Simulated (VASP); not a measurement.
A run of VASP 6.6.1 is set up as follows.

INCAR

```
PREC     = Accurate       # precision mode
ENCUT    = 400            # plane-wave cutoff, eV
EDIFF    = 1E-6           # SCF threshold, eV
ISMEAR   = -1             # smearing method
SIGMA    = 0.1            # smearing width, eV
LREAL    = F              # projectors in reciprocal space
LASPH    = T              # aspherical terms in the spheres
NELM     = 200            # most SCF steps
ALGO     = Normal         # electronic algorithm
ISIF     = 2              # what is computed and relaxed
LWAVE    = F              # write WAVECAR
LCHARG   = F              # write CHGCAR
GGA      = PE             # functional
NBANDS   = 46             # bands
GGA_COMPAT= F            
LMAXMIX  = 6              # l up to which the mixer works
```

KPOINTS

```
Automatic mesh
0
Gamma
  3 3 3
  0.5 0 0
```

File POSCAR:

```
Cs2ThCl6
1.0
    7.1342050000      0.6429300000      1.4832120000
    0.3626270000      6.7826550000      0.0442050000
   -1.6594970000     -0.5472150000      6.4980190000
Th Cl Cs
1 6 2
Direct
    0.0340690000      0.4134940000      0.9697830000
    0.5676270000      0.1753710000      0.0548820000
    0.8120960000      0.0649670000      0.7858060000
    0.1939620000      0.3054640000      0.5334530000
    0.5612150000      0.3687920000      0.7431830000
    0.4396390000      0.0525050000      0.3623650000
    0.0584450000      0.0568670000      0.2713490000
    0.2864910000      0.8580040000      0.7815180000
    0.7850160000      0.6567130000      0.4574730000
```

Potentials or basis: VASP PAW PBE potentials, release 64 (Th, Cl, Cs_sv).

Command:

```console
$ cat potpaw_PBE.64/Th/POTCAR potpaw_PBE.64/Cl/POTCAR potpaw_PBE.64/Cs_sv/POTCAR > POTCAR
$ mpirun -np 1 vasp_std > vasp.out
```

Question: What does it give for the band gap on the k mesh?

Answer: Zero (bands 36 and 37 overlap by 0.01 eV).

Question: Predict the largest force.

Answer: 4.961 eV/Å.

Question: Predict the pressure.

Answer: 1.2 GPa.

Forces on the atoms (eV/Å):
```
Th  -0.030 -3.464 -1.404
Cl  -1.850  0.094  1.238
Cl   3.716 -1.163  0.377
Cl  -2.551  2.793  3.210
Cl  -0.286  3.191 -0.326
Cl   2.110 -1.430  0.143
Cl  -1.126 -0.431 -2.984
Cs   0.380  0.139 -0.043
Cs  -0.362  0.272 -0.211
```

Caveat: spin-orbit coupling is left out, which moves the levels of the heavy elements.

Time and hardware: the PBE single point behind this (9 atoms in its input) took 4.1 min on one MPI rank of AMD EPYC 7R43 (Zen 3). The host was shared with other jobs.
